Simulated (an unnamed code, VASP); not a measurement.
Ba2Ti3O8: VASP beside the unnamed code

INCAR

```
SYSTEM = Ba2Ti3O8
PREC = Accurate
ENCUT = 520
EDIFF = 1E-7
ISMEAR = 0
SIGMA = 0.05
LREAL = .False.
LASPH = .True.
NELM = 100
ALGO = Normal
ISIF = 2
LWAVE = .False.
LCHARG = .False.
LDIPOL = .True.
IDIPOL = 3
DIPOL = 0.5 0.5 0.500
GGA = PS
IBRION = 2
NSW = 80
EDIFFG = -0.02
KPAR = 4
```

KPOINTS

```
regular mesh
0
Gamma
  7 7 1
  0 0 0
```

POSCAR

```
Ba2Ti3O8
1.0
    3.9698693904      0.0000000000      0.0000000000
    0.0000000000      3.9698693904      0.0000000000
    0.0000000000      0.0000000000     22.9397387807
Ti O Ba
3 8 2
Direct
    0.0000000000      0.0000000000      0.3269435660
    0.0000000000      0.0000000000      0.5000000000
    0.0000000000      0.0000000000      0.6730564340
    0.5000000000      0.0000000000      0.3269435660
    0.0000000000      0.5000000000      0.3269435660
    0.0000000000      0.0000000000      0.4134717830
    0.5000000000      0.0000000000      0.5000000000
    0.0000000000      0.5000000000      0.5000000000
    0.0000000000      0.0000000000      0.5865282170
    0.5000000000      0.0000000000      0.6730564340
    0.0000000000      0.5000000000      0.6730564340
    0.5000000000      0.5000000000      0.4134717830
    0.5000000000      0.5000000000      0.5865282170
```

Input for the unnamed code:

```yaml
crystal:
  lattice:
    - [3.9698693904, 0.0, 0.0]
    - [0.0, 3.9698693904, 0.0]
    - [0.0, 0.0, 22.9397387807]
  atoms:
    - { symbol: Ti, position: [0.0, 0.0, 0.326943566] }
    - { symbol: O, position: [0.5, 0.0, 0.326943566] }
    - { symbol: O, position: [0.0, 0.5, 0.326943566] }
    - { symbol: Ba, position: [0.5, 0.5, 0.413471783] }
    - { symbol: O, position: [0.0, 0.0, 0.413471783] }
    - { symbol: Ti, position: [0.0, 0.0, 0.5] }
    - { symbol: O, position: [0.5, 0.0, 0.5] }
    - { symbol: O, position: [0.0, 0.5, 0.5] }
    - { symbol: Ba, position: [0.5, 0.5, 0.586528217] }
    - { symbol: O, position: [0.0, 0.0, 0.586528217] }
    - { symbol: Ti, position: [0.0, 0.0, 0.673056434] }
    - { symbol: O, position: [0.5, 0.0, 0.673056434] }
    - { symbol: O, position: [0.0, 0.5, 0.673056434] }
basis:
  ecutwfc: 420
kpoints:
  mp_grid: { grid: [7, 7, 1] }
hamiltonian:
  xc: pbesol
scf:
  occupations: { method: gaussian, width: 0.05 }
output:
  forces: true
  eigenvalues: true
  write_density: true
  write_potential: true
  elf: true
  volumetric_format: npy
relax:
  adjacent_minimum: "off"
  f_tol: 0.02
  max_steps: 60
efield:
  axis: 3
  dipole_correction: true
  ramp_width: 0.04
```

Alike in both runs: task relaxation of the atoms; functional PBEsol; k mesh 7 × 7 × 1; occupations gaussian, width 0.05 eV; no spin polarisation.

|  | VASP | unnamed code |
| --- | --- | --- |
| version | VASP 6.6.1 | unnamed code |
| potentials or method | VASP PAW PBE potentials, release 64 (Ti_sv, O, Ba_sv) | scalar-relativistic, plane waves, PAW |
| plane-wave cutoff (eV) | 520 | 420 |
| valence electrons in the cell | 104 | 104 |

```csv
,VASP,unnamed code,unnamed code less VASP
"gap on the k mesh at the Fermi level, each at its own relaxed structure (eV)",0.92,1.00,+0.084
```

VASP's potentials were made for PBE, not for PBEsol. The unnamed code's warnings: xc potential rough in thin density.

Neither program's run includes spin-orbit coupling.

Run times:

|  | VASP | unnamed code |
| --- | --- | --- |
| wall time | not given | 262 s |
| run on | 4 cores (one MPI rank each) | 1 thread |
| processor | Intel Xeon Platinum 8259CL (Skylake/Cascade Lake) | Arm Neoverse V1 |
| launch command | `mpirun -np 4 vasp_std > vasp.out` | `dft run input.yaml --threads 1 --pin off --max-ram 2560MiB --backend cpu --events-out ev --progress --plain --runs-dir out` |

Each run was timed once on a host shared with other jobs, which can slow it. The unnamed code's time covers its whole relaxation, of 6 steps. The unnamed code was a development build.
